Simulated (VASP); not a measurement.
The system is OH2, in a box.

```xyz
3
Lattice="12.0000 0.0000 0.0000 0.0000 12.5000 0.0000 0.0000 0.0000 13.0000" Properties=species:S:1:pos:R:3 pbc="T T T"
O     6.0000    6.2500    6.7984
H     6.0000    7.0142    6.2017
H     6.0000    5.4858    6.2017
```

Base run:

```yaml
Program: VASP 6.6.1
Functional: PBE
Potentials_or_basis: VASP PAW PBE potentials, release 64 (O, H)
Cutoff: 520 eV
k_mesh: 1 × 1 × 1
Occupations: gaussian, width 0.01 eV
Spin: no spin polarisation
```

Its results: gap between the frontier levels 6.22 eV; largest force 0.132 eV/Å.

**Question.** The run is repeated on the same cell with these changes: functional from PBE to RPBE. What comes out?

**Answer.** Gap between the frontier levels 6.09 eV; largest force 0.144 eV/Å.

Caveats: the PAW data sets were made with another functional, which shifts forces and pressure a little (at least some runs).

Wall-clock times with 3 atoms in the input: RPBE single point, 2.2 min; PBE single point, 2.7 min. They ran on one MPI rank of Intel Xeon 6975P-C (Granite Rapids). The times give a sense of scale, and aren't a controlled comparison. The hosts were shared with other jobs, which can slow a run.
